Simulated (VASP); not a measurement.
# Hf8HO17 in VASP: single point with PBE+D3(BJ)

Aim: the single point of Hf8HO17 with PBE+D3(BJ).

Everything below comes from runs of VASP 6.6.1. Logs are shortened: lines on timing, memory, paths and dates and some standing lists are left out, and cuts for length are marked.

## Step 1: The cell of the first run

The cell holds a slab with vacuum, 26 atoms: a = 7.175 Å, b = 6.327 Å, c = 23.623 Å, α = 90.00°, β = 90.00°, γ = 90.00°.

## Step 2: Single point, PBE+D3(BJ), collinear spin

Input file INCAR:

```
SYSTEM = Hf8HO17
ALGO = Normal
DIPOL = 0.5 0.5 0.450
EDIFF = 1E-7
ENCUT = 520
GGA = PE
IDIPOL = 3
ISIF = 2
ISMEAR = 0
ISPIN = 2
IVDW = 12
KPAR = 2
LASPH = .True.
LCHARG = .False.
LDIPOL = .True.
LMAXMIX = 4
LORBIT = 11
LREAL = Auto
LWAVE = .False.
MAGMOM = 0 0 0 0 0 0 0 0 0 0 0 0 0 0 0 0 1 0 0 0 0 0 0 0 0 0
NBANDS = 114
NELM = 150
PREC = Accurate
SIGMA = 0.05
```

Input file KPOINTS:

```
k-points
0
Gamma
  2 3 1
  0 0 0
```

Input file POSCAR:

```
Hf8HO17
1.0
    7.1747300943      0.0000000000      0.0000000000
    0.0000000000      6.3274197401      0.0000000000
    0.0000000000      0.0000000000     23.6232884601
O Hf H
17 8 1
Direct
    0.2500000000      0.5267463571      0.3386488725
    0.7500000000      0.5267463571      0.3386488725
    0.0000000000      0.9554113505      0.3517994040
    0.5000000000      0.9554113505      0.3517994040
    0.2500000000      0.1874655930      0.4011949156
    0.7500000000      0.1874655930      0.4011949156
    0.0000000000      0.6161305863      0.4143454472
    0.5000000000      0.6161305863      0.4143454472
    0.2550104481      0.8450282126      0.4636745559
    0.7464599511      0.8454477003      0.4639490368
   -0.0002933815      0.2750390672      0.4652400234
    0.4995590995      0.2755998716      0.4696636125
    0.2399596658      0.4933990867      0.5238606609
    0.7601539864      0.4917111656      0.5229387867
    0.0033429082      0.9691405823      0.5351028358
    0.4998045492      0.9819163912      0.5360574626
    0.5141758265      0.6955972361      0.5940200756
    0.2500000000      0.8214384717      0.3764971598
    0.7500000000      0.8214384717      0.3764971598
    0.0000000000      0.3214384717      0.3764971598
    0.5000000000      0.3214384717      0.3764971598
    0.2422064140      0.1523081106      0.4948695609
    0.7553464516      0.1535572795      0.4949967361
    0.0003826350      0.6650392252      0.4995031387
    0.5017671121      0.6547484989      0.5046126435
    0.4029136795      0.7442330609      0.6135914809
```

Potentials or basis: VASP PAW PBE potentials, release 64 (O, Hf_pv, H).

Started as:

```sh
$ cat potpaw_PBE.64/O/POTCAR potpaw_PBE.64/Hf_pv/POTCAR potpaw_PBE.64/H/POTCAR > POTCAR
$ mpirun -np 4 vasp_std > vasp.out
```

OUTCAR:

```text
SYSTEM = Hf8HO17
   EDIFF = 1E-7
   ENCUT = 520
   GGA = PE
   ISIF = 2
   ISMEAR = 0
   ISPIN = 2
   IVDW = 12
   LASPH = .True.
   LORBIT = 11
   LREAL = Auto
   NELM = 150
   PREC = Accurate
 IVDW          = 12

 ion  position               nearest neighbor table
   1  0.250  0.527  0.339-  18 2.07  20 2.39  21 2.39
   2  0.750  0.527  0.339-  19 2.07  20 2.39  21 2.39
   3  0.000  0.955  0.352-  18 2.07  19 2.07  20 2.39
   4  0.500  0.955  0.352-  18 2.07  19 2.07  21 2.39
   5  0.250  0.187  0.401-  20 2.07  21 2.07  22 2.22  18 2.39
   6  0.750  0.187  0.401-  20 2.07  21 2.07  23 2.23  19 2.39
   7  0.000  0.616  0.414-  24 2.04  20 2.07  18 2.39  19 2.39
   8  0.500  0.616  0.414-  21 2.07  25 2.15  18 2.39  19 2.39
   9  0.255  0.845  0.464-  18 2.07  22 2.08  24 2.31  25 2.35
  10  0.746  0.845  0.464-  19 2.07  23 2.08  24 2.31  25 2.34
  11  1.000  0.275  0.465-  22 2.03  23 2.04  20 2.12  24 2.60
  12  0.500  0.276  0.470-  23 2.08  22 2.09  21 2.22  25 2.54
  13  0.240  0.493  0.524-  24 2.11  25 2.19  22 2.26
  14  0.760  0.492  0.523-  24 2.12  25 2.17  23 2.24
  15  0.003  0.969  0.535-  24 2.10  22 2.28  23 2.33
  16  0.500  0.982  0.536-  25 2.20  23 2.34  22 2.35
  17  0.514  0.696  0.594-  26 0.97  25 2.13
  18  0.250  0.821  0.376-   9 2.07   1 2.07   4 2.07   3 2.07   8 2.39   7 2.39   5 2.39  22 3.49
                            24 3.55  19 3.59  19 3.59  21 3.64  20 3.64  21 3.64  20 3.64  25 3.68
  19  0.750  0.821  0.376-   2 2.07   3 2.07   4 2.07  10 2.07   8 2.39   7 2.39   6 2.39  23 3.50
                            24 3.56  18 3.59  18 3.59  21 3.64  20 3.64  21 3.64  20 3.64  25 3.67
  20  0.000  0.321  0.376-   5 2.07   6 2.07   7 2.07  11 2.12   1 2.39   2 2.39   3 2.39  22 3.46
                            23 3.47  21 3.59  21 3.59  24 3.63  19 3.64  18 3.64  19 3.64  18 3.64
  21  0.500  0.321  0.376-   5 2.07   6 2.07   8 2.07  12 2.22   1 2.39   2 2.39   4 2.39  23 3.51
                            22 3.52  20 3.59  20 3.59  18 3.64  18 3.64  19 3.64  19 3.64  25 3.69
  22  0.242  0.152  0.495-  11 2.03   9 2.08  12 2.09   5 2.22  13 2.26  15 2.28  16 2.35  20 3.46
                            23 3.49  18 3.49  21 3.52  24 3.54  25 3.67  24 3.68  23 3.68  25 3.69
  23  0.755  0.154  0.495-  11 2.04  12 2.08  10 2.08   6 2.23  14 2.24  15 2.33  16 2.34  20 3.47
                            22 3.49  19 3.50  21 3.51  24 3.56  25 3.65  25 3.66  22 3.68  24 3.68
  24  0.000  0.665  0.500-   7 2.04  15 2.10  13 2.11  14 2.12  10 2.31   9 2.31  11 2.60  22 3.54
                            18 3.55  19 3.56  23 3.56  25 3.58  25 3.60  20 3.63  22 3.68  23 3.68
  25  0.502  0.655  0.505-  17 2.13   8 2.15  14 2.17  13 2.19  16 2.20  10 2.34   9 2.35  12 2.54
                            24 3.58  24 3.60  23 3.65  23 3.66  22 3.67  19 3.67  18 3.68  21 3.69
  26  0.403  0.744  0.614-  17 0.97

  LATTYP: Found a simple orthorhombic cell.
 ALAT       =     6.3274197401
 B/A-ratio  =     1.1339108814
 C/A-ratio  =     3.7334789583

  Lattice vectors:

 A1 = (   0.0000000000,  -6.3274197401,   0.0000000000)
 A2 = (   7.1747300943,   0.0000000000,   0.0000000000)
 A3 = (   0.0000000000,   0.0000000000,  23.6232884601)
[... 232 lines left out ...]
      1     -34.0546      1.00000
      2     -33.9832      1.00000
      3     -33.9633      1.00000
      4     -33.8939      1.00000
      5     -33.8581      1.00000
      6     -33.8154      1.00000
[... 413 lines left out ...]
    102       1.0746      0.00000
    103       1.2418      0.00000
 Fermi energy:        -3.3373612473

 spin component 2

 k-point     1 :       0.0000    0.0000    0.0000
  band No.  band energies     occupation
      1     -34.0542      1.00000
      2     -33.9821      1.00000
      3     -33.9634      1.00000
      4     -33.8953      1.00000
      5     -33.8579      1.00000
      6     -33.8154      1.00000
[... 413 lines left out ...]
    102       1.0814      0.00000
    103       1.2429      0.00000
 [bands above 103 left out]

------------------------ aborting loop because EDIFF is reached ----------------------------------------

 vacuum level on the upper side and lower side of the slab       (xc-potential included)        -0.070        -0.037

 Edisp (eV)   -3.64712

 E8    (eV) :    -1.6286

  FORCE on cell =-STRESS in cart. coord.  units (eV):
  Direction    XX          YY          ZZ          XY          YZ          ZX
  --------------------------------------------------------------------------------------
  -------------------------------------------------------------------------------------
  Total     -23.17237   -32.45756    -2.39228    -0.42735     0.00168    -0.07906
  in kB     -34.61852   -48.49019    -3.57397    -0.63844     0.00250    -0.11812
  external pressure =      -28.89 kB  Pullay stress =        0.00 kB

 VOLUME and BASIS-vectors are now :
 -----------------------------------------------------------------------------
  energy-cutoff  :      520.00
  volume of cell :     1072.44
      direct lattice vectors                 reciprocal lattice vectors
     7.174730094  0.000000000  0.000000000     0.139378065  0.000000000  0.000000000
     0.000000000  6.327419740  0.000000000     0.000000000  0.158042305  0.000000000
     0.000000000  0.000000000 23.623288460     0.000000000  0.000000000  0.042331109

 POSITION                                       TOTAL-FORCE (eV/Angst)
 -----------------------------------------------------------------------------------
      1.79368      3.33295      8.00000        -0.092746     -0.569581      0.023743
      5.38105      3.33295      8.00000         0.094442     -0.554980      0.024181
      0.00000      6.04529      8.31066        -0.014277      0.861070     -0.530626
      3.58737      6.04529      8.31066         0.012631      0.830173     -0.596532
      1.79368      1.18617      9.47754         0.162822     -0.401657      0.084975
      5.38105      1.18617      9.47754        -0.204828     -0.405378      0.116069
[... 18 lines left out ...]
      3.60004      4.14287     11.92061         0.030391      0.041556     -0.047103
      2.89080      4.70907     14.49505        -0.109129      0.038256      0.067063
 -----------------------------------------------------------------------------------
    total drift:                               -0.001852      0.014506      0.004807

  FREE ENERGIE OF THE ION-ELECTRON SYSTEM (eV)
  ---------------------------------------------------
  free  energy   TOTEN  =      -249.0475601259 eV

  energy  without entropy=     -249.0475601259  energy(sigma->0) =     -249.04756013

 vacuum level on the upper side and lower side of the slab         2.602         2.643

 total charge

# of ion       s       p       d       tot
------------------------------------------
    1        1.556   3.431   0.000   4.987
    2        1.556   3.431   0.000   4.987
    3        1.559   3.498   0.000   5.057
    4        1.559   3.496   0.000   5.056
    5        1.564   3.561   0.000   5.125
    6        1.564   3.560   0.000   5.125
[... 18 lines left out ...]
   25        0.283   6.511   1.306   8.100
   26        0.621   0.121   0.000   0.742
--------------------------------------------------
tot         29.587 111.809  11.161 152.556

 magnetization (x)

# of ion       s       p       d       tot
------------------------------------------
    1        0.000   0.001   0.000   0.001
    2        0.000   0.001   0.000   0.001
    3        0.000   0.001   0.000   0.001
    4        0.000   0.002   0.000   0.002
    5       -0.000   0.000   0.000   0.000
    6       -0.000   0.000   0.000   0.000
[... 18 lines left out ...]
   25       -0.002  -0.004  -0.018  -0.024
   26       -0.006   0.005   0.000  -0.001
--------------------------------------------------
tot          0.009   0.860  -0.019   0.850
```

OSZICAR:

```text
N       E                     dE             d eps       ncg     rms          rms(c)
DAV:   1     0.162149901692E+04    0.16215E+04   -0.89234E+04  2168   0.133E+03
DAV:   2    -0.591049148047E+02   -0.16806E+04   -0.16402E+04  2480   0.347E+02
DAV:   3    -0.287450039644E+03   -0.22835E+03   -0.22658E+03  2112   0.122E+02
[... 27 lines left out ...]
DAV:  31    -0.245400439134E+03   -0.59423E-05   -0.10992E-07  1608   0.423E-04    0.914E-05
DAV:  32    -0.245400440941E+03   -0.18069E-05   -0.29943E-08  1528   0.291E-04    0.550E-05
DAV:  33    -0.245400441508E+03   -0.56765E-06   -0.11000E-08  1496   0.208E-04    0.371E-05
DAV:  34    -0.245400441805E+03   -0.29684E-06   -0.54049E-09  1456   0.165E-04    0.190E-05
DAV:  35    -0.245400441906E+03   -0.10069E-06   -0.33716E-10  1472   0.123E-04    0.137E-05
DAV:  36    -0.245400441976E+03   -0.69693E-07    0.19774E-09  1440   0.899E-05
   1 F= -.24904756E+03 E0= -.24904756E+03  d E =-.117901E-15  mag=     1.0000
```

stdout:

```text
POSCAR found type information on POSCAR O HfH
 POSCAR found :  3 types and      26 ions
 scaLAPACK will be used
 LDA part: xc-table for (Slater+PW92), standard interpolation
 POSCAR, INCAR and KPOINTS ok, starting setup
 FFT: planning ... GRIDC
 FFT: planning ... GRID_SOFT
 FFT: planning ... GRID
 WAVECAR not read
 entering main loop
```

Wall time 15 min (4 MPI ranks of Intel Xeon Platinum 8259CL at 2.50GHz (Skylake/Cascade Lake), shared host); peak memory 0.95 GiB.

What came out:

| Quantity | Value |
| --- | --- |
| Free energy | -249.0476 eV |
| Largest force | 2.092 eV/Å |
| Band gap on the k mesh | 0.73 eV |
| Net moment | 1.00 μB per cell |
| Site moments | O +0.00, +0.01, +0.06, +0.40, +0.37 (each value once); Hf -0.00, +0.00, -0.02 (each value once); H -0.00 μB |
| Valence electrons inside the program's atomic spheres | O 4.99, 5.06, 5.12, 5.11, 5.09, 5.15, 5.10, 5.03, 5.04, 5.00, 4.92 (each value once); Hf 8.30, 8.29, 8.21, 8.16, 8.25, 8.24, 8.10 (each value once); H 0.74 |
| Dispersion energy per atom | -0.140 eV |

Forces on the atoms (eV/Å):
```
O   -0.093 -0.570  0.024
O    0.094 -0.555  0.024
O   -0.014  0.861 -0.531
O    0.013  0.830 -0.597
O    0.163 -0.402  0.085
O   -0.205 -0.405  0.116
O    0.010  0.696  0.425
O    0.024 -0.178  0.428
O   -0.011  0.058 -0.019
O   -0.005  0.061 -0.006
O   -0.004 -0.070  0.004
O    0.012 -0.050  0.012
O   -0.012  0.015 -0.071
O   -0.005  0.011 -0.073
O   -0.004 -0.014 -0.095
O    0.008 -0.034 -0.078
O    0.086 -0.053 -0.193
Hf   0.389 -1.840  0.046
Hf  -0.372 -1.842  0.082
Hf   0.007  1.443  0.171
Hf  -0.017  1.952  0.754
Hf  -0.024 -0.001 -0.194
Hf   0.022  0.007 -0.196
Hf   0.016  0.002 -0.139
Hf   0.030  0.042 -0.047
H   -0.109  0.038  0.067
```

Caveat: the k points lie up to 0.44 Å⁻¹ apart; spin-orbit coupling is left out, which moves the levels of the heavy elements.
